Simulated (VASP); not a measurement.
Wanted: the native input for a VASP 6.6.1 run.

| Property | Result |
| --- | --- |
| Task | single point |
| Functional | LDA |
| Potentials or basis | VASP PAW LDA potentials, release 64 (Rb_sv) |
| Cutoff | 500 eV |
| k mesh | 11 × 11 × 11 |
| Occupations | fermi-dirac, width 0.1 eV |
| Spin | no spin polarisation |
| Dipole correction | no |
| Further INCAR settings | ALGO = Normal; EDIFF = 1e-06; NBANDS = 10 |

The structure of Rb lies in POSCAR:

```
Rb
1.0
    0.0000000000      3.0161680416      3.0161680416
    3.0161680416      0.0000000000      3.0161680416
    3.0161680416      3.0161680416      0.0000000000
Rb
1
Direct
    0.0000000000      0.0000000000      0.0000000000
```

This isn't the form of Rb at room conditions, which is bcc.

These files were run (other wordings do the same):

INCAR

```
SYSTEM = Rb
PREC = Accurate
ENCUT = 500
EDIFF = 1E-6
ISMEAR = -1
SIGMA = 0.1
LREAL = .False.
LASPH = .True.
NELM = 120
ALGO = Normal
ISIF = 2
LWAVE = .False.
LCHARG = .False.
GGA = CA
NBANDS = 10
GGA_COMPAT = .False.
```

KPOINTS

```
regular mesh
0
Gamma
  11 11 11
  0 0 0
```

Potentials or basis: VASP PAW LDA potentials, release 64 (Rb_sv).

Launch:

```console
$ cat potpaw_LDA.64/Rb_sv/POTCAR > POTCAR
$ mpirun -np 1 vasp_std > vasp.out
```

It gave:

The pressure is 2.3 GPa and the band gap on the k mesh is zero (an odd number of electrons rules out a gap without spin polarisation).

It took 14 s on 1 thread of Intel Xeon 8481C, on a shared host, peak memory 0.16 GiB.
